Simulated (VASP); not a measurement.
Runs of VASP 6.6.1 on Mo. The structure is that of space group Im-3m (No. 229), or close to it. The cells are those of the table. 

```tsv
task	level	cell	gap on the mesh (eV)	pressure (GPa)	relaxed volume (Å³/atom)
relaxation of cell and atoms	PBE+D3(BJ)	relaxed from a = 2.725 Å, angles 109.5°, 1 atom	none	0.0	15.39
relaxation of cell and atoms	PBE+D4	relaxed from a = 2.725 Å, angles 109.5°, 1 atom	none	0.0	15.49
relaxation of cell and atoms	PBE	relaxed from a = 2.725 Å, angles 109.5°, 1 atom	none	-0.1	(a)
single point	PBE+D4	a = 2.718 Å, angles 109.5°, 1 atom	none	0.5	-
single point	PBE	a = 2.738 Å, angles 109.5°, 1 atom	none	0.5	-
single point	PBE+D3(BJ)	a = 2.712 Å, angles 109.5°, 1 atom	none	0.6	-
```

Alike in all rows: potentials or basis VASP PAW PBE potentials, release 64 (Mo_sv); no spin polarisation; k mesh 15 × 15 × 15; cutoff (eV) 500; smearing methfessel-paxton 0.1 eV.

**Question.** Fill in the values left out.

**Answer.** (a) 15.84.

A k mesh can miss the band edges, and the runs leave out spin-orbit coupling on Mo.

A gap of «none» marks levels without a gap at the run's occupations.

Wall time of the runs: PBE single point, 8.7 s; PBE+D4 single point, 9.6 s; PBE+D3(BJ) single point, 9.9 s; PBE+D3(BJ) cell relaxation, 20 s; PBE cell relaxation, 25 s; PBE+D4 cell relaxation, 25 s. They ran on one MPI rank of Intel Xeon 8259CL. Each time covers all that its run computed. The hosts were shared with other jobs.
